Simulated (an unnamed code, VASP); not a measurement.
**Two plane-wave programs on SiGe**

Contents of INCAR:

```
SYSTEM = SiGe
PREC = Accurate
ENCUT = 520
EDIFF = 1E-7
ISMEAR = 0
SIGMA = 0.02
LREAL = .False.
LASPH = .True.
NELM = 100
ALGO = Normal
ISIF = 2
LWAVE = .False.
LCHARG = .False.
GGA = PS
IBRION = 2
NSW = 60
EDIFFG = -0.01
KPAR = 4
```

File KPOINTS:

```
regular mesh
0
Gamma
  12 12 6
  0 0 0
```

Contents of POSCAR:

```
SiGe
1.0
    3.9044512986      0.0000000000      0.0000000000
   -1.9522256493      3.3813540124      0.0000000000
    0.0000000000      0.0000000000      6.4507830000
Si Ge
2 2
Direct
    0.6666666700      0.3333333300      0.8746070000
    0.3333333300      0.6666666700      0.3746070000
    0.6666666700      0.3333333300      0.5003920000
    0.3333333300      0.6666666700      0.0003920000
```

Input for the unnamed code:

```yaml
crystal:
  lattice:
    - [3.9044512986, 0.0, 0.0]
    - [-1.9522256493, 3.3813540124, 0.0]
    - [0.0, 0.0, 6.450783]
  atoms:
    - { symbol: Si, position: [0.66666667, 0.33333333, 0.874607] }
    - { symbol: Si, position: [0.33333333, 0.66666667, 0.374607] }
    - { symbol: Ge, position: [0.66666667, 0.33333333, 0.500392] }
    - { symbol: Ge, position: [0.33333333, 0.66666667, 0.000392] }
basis:
  ecutwfc: 420
kpoints:
  mp_grid: { grid: [12, 12, 6] }
hamiltonian:
  xc: pbesol
scf:
  occupations: { method: gaussian, width: 0.02 }
output:
  forces: true
  stress: true
  eigenvalues: true
relax:
  adjacent_minimum: "off"
  f_tol: 0.01
  max_steps: 40
```

Alike in both runs: task relaxation of the atoms; functional PBEsol; k mesh 12 × 12 × 6; occupations gaussian, width 0.02 eV; no spin polarisation.

```csv
,VASP,unnamed code
version,VASP 6.6.1,unnamed code
potentials or method,"VASP PAW PBE potentials, release 64 (Si, Ge_d)","scalar-relativistic, plane waves, PAW"
plane-wave cutoff (eV),520,420
valence electrons in the cell,36,36
```

```csv
,VASP,unnamed code,unnamed code less VASP
"gap on the k mesh at the Fermi level, each at its own relaxed structure (eV)",0.35,0.35,0.000
```

VASP's potentials were made for PBE, not for PBEsol. The unnamed code's warnings: stress scf threshold loose.

Time and hardware:

- unnamed code: 24 s of wall time on 1 thread of an Arm Neoverse V1, started by `dft run input.yaml --threads 1 --pin off --max-ram 2560MiB --backend cpu --events-out ev --progress --plain --runs-dir out`.

Each run was timed once on a shared host, so it is rough. The unnamed code's time covers its whole relaxation, of 2 steps. The unnamed code was a development build.
